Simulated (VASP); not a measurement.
# AlCo (Pm-3m) in VASP: single point with PBEsol

Aim: the single point of AlCo with PBEsol.

Everything below comes from runs of VASP 6.6.1. Logs are shortened: lines on timing, memory, paths and dates and some standing lists are left out, and cuts for length are marked.

## (1) The cell of the first run

It takes space group Pm-3m (No. 221, cubic). The conventional cell has a = 2.822 Å, b = 2.822 Å, c = 2.822 Å, α = 90.00°, β = 90.00°, γ = 90.00°. Al (site symmetry m-3m) has 8 Co at 2.44 Å and 6 Al at 2.82 Å within 3.2 Å. Within 3.2 Å of Co (site symmetry m-3m) lie 8 Al at 2.44 Å and 6 Co at 2.82 Å.

## (2) Single point, PBEsol

File INCAR:

```
SYSTEM = AlCo
  PREC = Accurate
  ENCUT = 600
  EDIFF = 1E-6
  ISMEAR = 0
  SIGMA = 0.1
  LREAL = .False.
  LASPH = .True.
  NELM = 120
  ALGO = Normal
  ISIF = 2
  LWAVE = .False.
  LCHARG = .False.
  GGA = PS
  NBANDS = 13
  GGA_COMPAT = .False.
```

File KPOINTS:

```
regular mesh
0
Gamma
  6 6 6
  0 0 0
```

File POSCAR:

```
AlCo
1.0
    2.8224064874      0.0000000000      0.0000000000
    0.0000000000      2.8224064874      0.0000000000
    0.0000000000      0.0000000000      2.8224064874
Al Co
1 1
Direct
    0.0000000000      0.0000000000      0.0000000000
    0.5000000000      0.5000000000      0.5000000000
```

Potentials or basis: VASP PAW PBE potentials, release 64 (Al, Co).

Launch:

```bash
cat potpaw_PBE.64/Al/POTCAR potpaw_PBE.64/Co/POTCAR > POTCAR
mpirun -np 1 vasp_std > vasp.out
```

OUTCAR:

```text
SYSTEM = AlCo
   PREC = Accurate
   ENCUT = 600
   EDIFF = 1E-6
   ISMEAR = 0
   LREAL = .False.
   LASPH = .True.
   NELM = 120
   ISIF = 2
   GGA = PS

 ion  position               nearest neighbor table
   1  0.000  0.000  0.000-   2 2.44   2 2.44   2 2.44   2 2.44   2 2.44   2 2.44   2 2.44   2 2.44

   2  0.500  0.500  0.500-   1 2.44   1 2.44   1 2.44   1 2.44   1 2.44   1 2.44   1 2.44   1 2.44

  LATTYP: Found a simple cubic cell.
 ALAT       =     2.8224064874

  Lattice vectors:

 A1 = (   2.8224064874,   0.0000000000,   0.0000000000)
 A2 = (   0.0000000000,   2.8224064874,   0.0000000000)
 A3 = (   0.0000000000,   0.0000000000,   2.8224064874)

Analysis of symmetry for initial positions (statically):
=====================================================================
 Subroutine PRICEL returns:
 Original cell was already a primitive cell.

 Routine SETGRP: Setting up the symmetry group for a
 simple cubic supercell.

 Subroutine GETGRP returns: Found 48 space group operations
 (whereof 48 operations were pure point group operations)
 out of a pool of 48 trial point group operations.

The static configuration has the point symmetry O_h .

Analysis of symmetry for dynamics (positions and initial velocities):
=====================================================================
 Subroutine PRICEL returns:
 Original cell was already a primitive cell.

 Routine SETGRP: Setting up the symmetry group for a
 simple cubic supercell.

 Subroutine GETGRP returns: Found 48 space group operations
 (whereof 48 operations were pure point group operations)
 out of a pool of 48 trial point group operations.

The dynamic configuration has the point symmetry O_h .

 Subroutine INISYM returns: Found 48 space group operations
 (whereof 48 operations are pure point group operations),
 and found     1 'primitive' translations

----------------------------------------------------------------------------------------

                                     Primitive cell

  volume of cell :      22.4832

  direct lattice vectors                    reciprocal lattice vectors
     2.822406487  0.000000000  0.000000000     0.354307576  0.000000000  0.000000000
     0.000000000  2.822406487  0.000000000     0.000000000  0.354307576  0.000000000
     0.000000000  0.000000000  2.822406487     0.000000000  0.000000000  0.354307576

  length of vectors
[... 86 lines left out ...]
   TEBEG  =    0.0;   TEEND  =   0.0 temperature during run
   PSTRESS=    0.0 pullay stress
   NELECT =      12.0000    total number of electrons
   NUPDOWN=      -1.0000    fix difference up-down
   EMIN   =  10.00;   EMAX   =-10.00  energy-range for DOS
   EFERMI =   0.00;   METHOD = LEGACY
   ISMEAR =     0;   SIGMA  =   0.10  broadening in eV -4-tet -1-fermi 0-gaus
   EFERMI_NEDOS =   21; number of points for ismear=-14 and -15
   IALGO  =     38    algorithm
   IMIX   =      4    mixing-type and parameters
     AMIX     =   0.40;   BMIX     =  1.00
     AMIX_MAG =   1.60;   BMIX_MAG =  1.00
  volume/ion in A,a.u.               =      11.24        75.86
  Fermi-wavevector in a.u.,A,eV,Ry     =   1.327952  2.509465 23.993280  1.763456
  Thomas-Fermi vector in A             =   2.457226
   LORBIT       =      0    0 simple, 1 ext, 2 COOP (PROOUT), +10 PAW based schemes
   GGA     = PS    functional components
   LHFCALC =     F    Hartree Fock is set to
   AEXX    =    0.0000 exact exchange contribution
   IVDW    =     0    specifies the selected vdW correction
   LEPSILON=     F    determine dielectric tensor
   LRPA    =     F    only Hartree local field effects (RPA)
 non-spin polarized calculation
 Gauss-broadening in eV      SIGMA  =   0.10
  energy-cutoff  :      600.00
  volume of cell :       22.48
 maximum number of plane-waves:       768
 NGX is ok and might be reduce to    24
   NGX = 11   NGY = 11   NGZ = 11

 number of electron      11.9999996 magnetization

 Free energy of the ion-electron system (eV)
  ---------------------------------------------------
  ext. energy  EPLUGINS =         0.00000000
  ---------------------------------------------------
  free energy    TOTEN  =       -13.07899678 eV

  energy without entropy =      -13.07315540  energy(sigma->0) =      -13.07607609

 E-fermi :  10.9047     XC(G=0): -12.5267

 val. band max:       10.8763554530   @ k =   0.5000   0.3333   0.0000
 cond. band min:      11.0197660593   @ k =   0.5000   0.3333   0.1667
 fundamental gap:      0.1434106063
 Fermi energy:        10.9046914732

 k-point     1 :       0.0000    0.0000    0.0000
  band No.  band energies     occupation
      1      -0.4257      2.00000
      2       7.7427      2.00000
      3       7.7427      2.00000
      4      10.0112      2.00000
      5      10.0112      2.00000
      6      10.0112      2.00000
      7      16.9522      0.00000
      8      16.9522      0.00000
      9      16.9522      0.00000
     10      19.7222      0.00000
     11      19.7222      0.00000
     12      26.5535      0.00000
     13      32.7973      0.00000
[... 290 lines left out ...]
  band No.  band energies     occupation
      1       6.7891      2.00000
      2       6.7891      2.00000
      3       6.7891      2.00000
      4      10.6432      1.99978
      5      10.6432      1.99978
      6      13.2077      0.00000
      7      13.2077      0.00000
      8      13.2077      0.00000
      9      15.2576      0.00000
     10      16.3804      0.00000
     11      16.3804      0.00000
     12      16.3804      0.00000
     13      20.2877      0.00000

------------------------ aborting loop because EDIFF is reached ----------------------------------------

  FORCE on cell =-STRESS in cart. coord.  units (eV):
  Direction    XX          YY          ZZ          XY          YZ          ZX
  --------------------------------------------------------------------------------------
  -------------------------------------------------------------------------------------
  Total        0.0545175      0.0545175      0.0545175      0.0000000      0.0000000     -0.0000000
  in kB        3.8849725      3.8849725      3.8849725      0.0000000      0.0000000     -0.0000000
  external PRESSURE =       3.8849725 kB  Pullay stress =       0.0000000 kB

 VOLUME and BASIS-vectors are now :
 -----------------------------------------------------------------------------
  energy-cutoff  :      600.00
  volume of cell :       22.48
      direct lattice vectors                 reciprocal lattice vectors
     2.822406487  0.000000000  0.000000000     0.354307576  0.000000000  0.000000000
     0.000000000  2.822406487  0.000000000     0.000000000  0.354307576  0.000000000
     0.000000000  0.000000000  2.822406487     0.000000000  0.000000000  0.354307576

 POSITION                                       TOTAL-FORCE (eV/Angst)
 -----------------------------------------------------------------------------------
      0.00000      0.00000      0.00000         0.000000      0.000000      0.000000
      1.41120      1.41120      1.41120         0.000000      0.000000      0.000000
 -----------------------------------------------------------------------------------
    total drift:                                0.000000     -0.000000     -0.000000

  FREE ENERGIE OF THE ION-ELECTRON SYSTEM (eV)
  ---------------------------------------------------
  free  energy   TOTEN  =       -13.0789967765 eV

  energy  without entropy=      -13.0731554038  energy(sigma->0) =      -13.07607609
```

OSZICAR:

```text
N       E                     dE             d eps       ncg     rms          rms(c)
DAV:   1     0.372349989708E+02    0.37235E+02   -0.57481E+03   528   0.111E+03
DAV:   2    -0.133491040606E+02   -0.50584E+02   -0.46389E+02   540   0.179E+02
DAV:   3    -0.149539948599E+02   -0.16049E+01   -0.15922E+01   630   0.364E+01
DAV:   4    -0.149810398220E+02   -0.27045E-01   -0.27036E-01   634   0.431E+00
DAV:   5    -0.149819389349E+02   -0.89911E-03   -0.89909E-03   646   0.821E-01    0.136E+01
DAV:   6    -0.179521475554E+02   -0.29702E+01   -0.65418E+01   590   0.104E+02    0.183E+01
DAV:   7    -0.131226217385E+02    0.48295E+01   -0.30398E+01   600   0.663E+01    0.178E+00
DAV:   8    -0.130941161460E+02    0.28506E-01   -0.18642E-01   596   0.325E+00    0.116E+00
DAV:   9    -0.130793830351E+02    0.14733E-01   -0.25343E-02   696   0.192E+00    0.305E-01
DAV:  10    -0.130790168679E+02    0.36617E-03   -0.41790E-04   586   0.173E-01    0.147E-01
DAV:  11    -0.130789989291E+02    0.17939E-04   -0.73589E-05   720   0.112E-01    0.170E-02
DAV:  12    -0.130789968258E+02    0.21034E-05   -0.12200E-05   580   0.440E-02    0.389E-03
DAV:  13    -0.130789967765E+02    0.49225E-07   -0.19290E-07   335   0.438E-03
   1 F= -.13078997E+02 E0= -.13076076E+02  d E =-.584137E-02
```

Wall time 3.1 s (1 thread of Intel Xeon 6975P-C (Granite Rapids), shared host); peak memory 0.13 GiB.

Results:

```
Free energy            : -13.0790 eV
Pressure               : 0.4 GPa
Band gap on the k mesh : zero (bands 6 and 7 overlap by 2.60 eV)
```

Caveat: the k points lie up to 0.37 Å⁻¹ apart, too coarse for converged energies and pressures of a metal; the PAW data sets were made with another functional, which shifts forces and pressure a little; the run has no spin polarisation.

The gap in the log of VASP goes by the Fermi energy; the results here count the filled bands.